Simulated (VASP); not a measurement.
The system is Mg2O.

```
Mg O
1.0
     3.91503    0.00000    0.00000
     0.00000    3.91503    0.00000
     0.00000    0.00000    2.57905
Mg O
2 1
Cartesian
  0.0000 1.9575 1.2895
  1.9575 0.0000 1.2895
  0.0000 0.0000 0.0000
```

The cell was generated, and may not be a known phase.

| Quantity | Value |
| --- | --- |
| Program | VASP 6.6.1 |
| Task | relaxation of cell and atoms |
| Functional | PBE |
| Potentials or basis | VASP PAW PBE potentials, release 64 (Mg, O) |
| Cutoff | 600 eV |
| k mesh | 5 × 5 × 7 |
| Occupations | gaussian, width 0.2 eV |
| Spin | no spin polarisation |

At the start: pressure 6.9 GPa; volume 13.18 Å³/atom.

**Question.** How do energy, volume and symmetry change on relaxing?

**Answer.** Over 5 steps the energy falls by 173.5 meV/atom and the volume is 14.09 Å³/atom (+6.9 %); space group P4/mmm (No. 123, to 0.1 Å) before and after.

Step by step:
| step | energy change (eV) | largest force (eV/Å) | pressure (GPa) | volume (Å³) |
| --- | --- | --- | --- | --- |
| 1 | 0.0000 | 0.0000 | 6.88 | 39.53 |
| 2 | -0.5121 | 0.0000 | -0.72 | 42.58 |
| 3 | -0.5173 | 0.0000 | -1.26 | 42.99 |
| 4 | -0.5174 | 0.0000 | -1.18 | 42.92 |
| 5 | -0.5205 | 0.0000 | -0.15 | 42.28 |

Final structure:
```cif
data_structure
_symmetry_space_group_name_H-M 'P 1'
_symmetry_Int_Tables_number 1
_cell_length_a 3.7970
_cell_length_b 3.7970
_cell_length_c 2.9323
_cell_angle_alpha 90.000
_cell_angle_beta 90.000
_cell_angle_gamma 90.000
_cell_volume 42.28
loop_
_atom_site_label
_atom_site_type_symbol
_atom_site_fract_x
_atom_site_fract_y
_atom_site_fract_z
_atom_site_occupancy
Mg1 Mg 0.00000 0.50000 0.50000 1
Mg2 Mg 0.50000 0.00000 0.50000 1
O1 O 0.00000 0.00000 0.00000 1
```

Run time: the PBE cell relaxation behind this (3 atoms in its input) took 35 s (wall time) on one MPI rank of Intel Xeon 8481C. Launch command: `mpirun -np 1 vasp_std > vasp.out`. The host was shared with other jobs.
